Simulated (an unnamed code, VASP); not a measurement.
**Two plane-wave programs on Ti2O**

```
Ti O
1.0
     3.01201    0.00000    0.00000
    -1.50601    2.60848    0.00000
     0.00000    0.00000    4.81821
Ti O
2 1
Direct
  0.66667 0.33333 0.26029
  0.33333 0.66667 0.73971
  0.00000 0.00000 0.00000
```

Change from the starting cell: equal strain along all axes, cell held, atoms relaxed: +2.0 %.

Alike in both runs: functional PBEsol; k mesh 24 × 24 × 12; occupations gaussian, width 0.1 eV; no spin polarisation.

The unnamed code relaxed the structure, and its values are those at the end. VASP's run is a single point on that final structure, the one shown.

|  | VASP | unnamed code |
| --- | --- | --- |
| version | VASP 6.6.1 | unnamed code |
| potentials or method | VASP PAW PBE potentials, release 64 (Ti_sv, O) | scalar-relativistic, plane waves, PAW |
| plane-wave cutoff (eV) | 520 | 420 |
| valence electrons in the cell | 30 | 30 |

|  | VASP | unnamed code | unnamed code less VASP |
| --- | --- | --- | --- |
| gap on the k mesh at the Fermi level (eV) | none | none | - |
| pressure (GPa) | -10.0 | -10.3 | -0.33 |
| rms of the force components (eV/Å) | 0.018 | 0.000 | -0.0176 |

VASP's potentials were made for PBE, not for PBEsol. A gap of «none» marks a metal or a gap that the smearing closes. The unnamed code's warnings: stress scf threshold loose.

How long it took:

- unnamed code: 74 s of wall time on 1 thread of an Arm Neoverse V2, started by `dft run input.yaml --threads 1 --pin off --max-ram 2560MiB --backend cpu --events-out ev --progress --plain --runs-dir out`.

Each run was timed once on a shared host, so it is rough. The unnamed code's time covers its whole relaxation, of 3 steps. The unnamed code was a development build.
